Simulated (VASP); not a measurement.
The system is TePb.

```xyz
2
Lattice="0.0000 3.3332 3.2597 3.3332 0.0000 3.2597 3.3332 3.3332 0.0000" Properties=species:S:1:pos:R:3 pbc="T T T"
Pb    0.0000    0.0000    0.0000
Te    3.3332    3.3332    3.2597
```

This cell differs from its parent crystal: epitaxial xy strain +2.0%.

Base run:

| Property | Result |
| --- | --- |
| Program | VASP 6.6.1 |
| Functional | PBE |
| Potentials or basis | VASP PAW PBE potentials, release 64 (Pb_d, Te) |
| Cutoff | 500 eV |
| k mesh | 4 × 4 × 4 |
| Occupations | gaussian, width 0.01 eV |
| Spin | no spin polarisation |

Its results: band gap on the k mesh 0.85 eV; pressure -0.8 GPa.

**Question.** The run is repeated on the same cell with these changes: functional from PBE to r2SCAN; cutoff from 500 eV to 550 eV; k mesh from 4 × 4 × 4 to 8 × 8 × 8. What comes out?

**Answer.** Band gap on the k mesh 1.14 eV; pressure -1.4 GPa.

Several settings changed at once.

Caveats: the structure was generated, so it needn't be the stable form of TePb; spin-orbit coupling is left out, which moves the levels of the heavy elements; the PAW data sets were made with another functional, which shifts forces and pressure a little (at least some runs).

A k mesh can miss the band edges.

Wall-clock times with 2 atoms in the input: PBE single point, 21 s; r2SCAN single point, 3.8 min. They ran on one MPI rank of Intel Xeon 8259CL. Launch command: `mpirun -np 1 vasp_std > vasp.out`. Each time covers all that its run computed. The hosts were shared, so the times are rough.
